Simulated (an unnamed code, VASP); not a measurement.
**One calculation of EuAl4Si2Rh, two programs**

```
CELL_PARAMETERS angstrom
6.66014 0.00000 0.00000
0.00000 6.66014 0.00000
0.00000 0.00000 6.66014
ATOMIC_POSITIONS crystal
Al 0.31356 0.47721 0.54928
Al 0.65824 0.69259 0.64325
Al 0.91465 0.47575 0.38275
Al 0.54761 0.67726 0.22761
Al 0.33679 0.81048 0.89242
Al 0.46715 0.13626 0.68193
Al 0.01290 0.85827 0.63531
Al 0.85147 0.49827 0.96089
Eu 0.15847 0.20028 0.08992
Eu 0.62238 0.15438 0.22491
Rh 0.35592 0.82935 0.50717
Rh 0.13838 0.17936 0.49338
Si 0.87288 0.88024 0.98822
Si 0.84565 0.21709 0.67743
Si 0.46282 0.45396 0.91123
Si 0.11792 0.77950 0.26812
```

Alike in both runs: task single point; functional PBEsol; k mesh 2 × 2 × 2; occupations gaussian, width 0.05 eV; collinear spin.

|  | VASP | unnamed code |
| --- | --- | --- |
| version | VASP 6.6.1 | unnamed code |
| potentials or method | VASP PAW PBE potentials, release 64 (Al, Eu, Rh_pv, Si) | scalar-relativistic, plane waves, PAW |
| plane-wave cutoff (eV) | 520 | 420 |
| valence electrons in the cell | 104 | 108 |

VASP gave:

```
gap on the k mesh at the Fermi level (eV)                     : none
rms of the force components (eV/Å)                            : 0.469
net moment per atom (μB)                                      : 0.87
size of the moment on the site where the two differ most (μB) : 6.53
```

Problem. Which values does the unnamed code return?

Solution. gap on the k mesh at the Fermi level (eV): none; rms of the force components (eV/Å): 0.466; net moment per atom (μB): 0.87; size of the moment on the site where the two differ most (μB): 6.67.

VASP's potentials were made for PBE, not for PBEsol. Site moments also hang on the region over which each program counts them. Atom by atom the forces differ by 0.007 eV/Å (rms over components). A gap of «none» marks a metal or a gap that the smearing closes. VASP's potentials hold 104 valence electrons a cell and the unnamed code's 108, so a difference there can come from the potentials and not from the codes.

The k mesh is coarse, so the values compare programs but aren't converged. Neither program's run includes spin-orbit coupling.

Run times:

|  | VASP | unnamed code |
| --- | --- | --- |
| wall time | not given | 45 s |
| run on | 1 core | 8 threads |
| processor | Intel Xeon Platinum 8488C (Sapphire Rapids) | Arm Neoverse V1 |
| launch command | `mpirun -np 1 vasp_std > vasp.out` | `dft run input.yaml --threads 8 --pin off --max-ram 14336MiB --backend cpu --events-out ev --progress --plain --runs-dir out` |

Each run was timed once on a host shared with other jobs, which can slow it. A run may also have computed things that aren't shown. The unnamed code was a development build. These times show the scale of the cost.
